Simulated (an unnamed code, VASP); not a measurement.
This is a calculation of Ta3N for the unnamed code.

input.yaml

```yaml
crystal:
  lattice:
    - [3.0721262478, 0.0, 0.0]
    - [-1.536063124, 2.6605393743, 0.0]
    - [0.0, 0.0, 7.6231501572]
  atoms:
    - { symbol: Ta, position: [0.6666666667, 0.3333333333, 0.82607] }
    - { symbol: Ta, position: [0.3333333333, 0.6666666667, 0.17393] }
    - { symbol: Ta, position: [0.0, 0.0, 0.5] }
    - { symbol: "N", position: [0.0, 0.0, 0.0] }
hamiltonian:
  xc: lda
  pseudopotentials: { kind: paw }
kpoints:
  mp_grid: { grid: [10, 10, 4] }
scf:
  occupations: { method: fermi_dirac, width: 0.05 }
output:
  forces: true
  stress: true
  eigenvalues: true
```

Potentials or basis: unnamed-code PAW.

Command:

```bash
$ dft run input.yaml --threads 2 --pin off --max-ram 5632MiB --backend cpu --events-out ev --progress --plain --runs-dir out
```

Problem. Set up the same calculation for VASP 6.6.1. Potentials there: VASP PAW LDA potentials, release 64 (Ta_sv_GW, N).

Solution. As run (the cutoff follows the program's own potentials):

INCAR

```
SYSTEM = Ta3N
PREC = Accurate ; ENCUT = 700
EDIFF = 1E-6 ; ISMEAR = -1
SIGMA = 0.05 ; LREAL = .False.
LASPH = .True. ; NELM = 120
ALGO = Normal ; ISIF = 2
LWAVE = .False. ; LCHARG = .True.
LELF = .True. ; LVHAR = .True.
NBANDS = 30 ; GGA_COMPAT = .False.
```

File KPOINTS:

```
regular mesh
0
Gamma
  10 10 4
  0 0 0
```

Contents of POSCAR:

```
Ta3N
1.0
    3.0721262478      0.0000000000      0.0000000000
   -1.5360631240      2.6605393743      0.0000000000
    0.0000000000      0.0000000000      7.6231501572
Ta N
3 1
Direct
    0.6666666667      0.3333333333      0.8260700000
    0.3333333333      0.6666666667      0.1739300000
    0.0000000000      0.0000000000      0.5000000000
    0.0000000000      0.0000000000      0.0000000000
```

Potentials or basis: VASP PAW LDA potentials, release 64 (Ta_sv_GW, N).

Launch:

```sh
$ cat potpaw_LDA.64/Ta_sv_GW/POTCAR potpaw_LDA.64/N/POTCAR > POTCAR
$ mpirun -np 1 vasp_std > vasp.out
```

Both were run:

|  | VASP | unnamed code | unnamed code less VASP |
| --- | --- | --- | --- |
| gap on the k mesh at the Fermi level (eV) | none | none | - |
| pressure (GPa) | -20.8 | -21.3 | -0.43 |
| traceless stress, the component that is largest in VASP (GPa) | 0.24 | 0.22 | -0.024 |
| rms of the force components (eV/Å) | 0.292 | 0.304 | +0.0116 |

LDA's correlation is that of Perdew and Zunger in VASP and of Perdew and Wang (1992) in the unnamed code. Atom by atom the forces differ by 0.012 eV/Å (rms over components). A gap of «none» marks a metal or a gap that the smearing closes.

Spin-orbit coupling is off throughout.

Time and hardware:

- unnamed code: 1.2 s of wall time on 2 threads of an Intel Xeon 6975P-C (Granite Rapids), started by `dft run input.yaml --threads 2 --pin off --max-ram 5632MiB --backend cpu --events-out ev --progress --plain --runs-dir out`.

Each time is that of a single run on a shared host, so it is rough. A run may also have computed things that aren't shown. The unnamed code was a development build. These times show the scale of the cost.
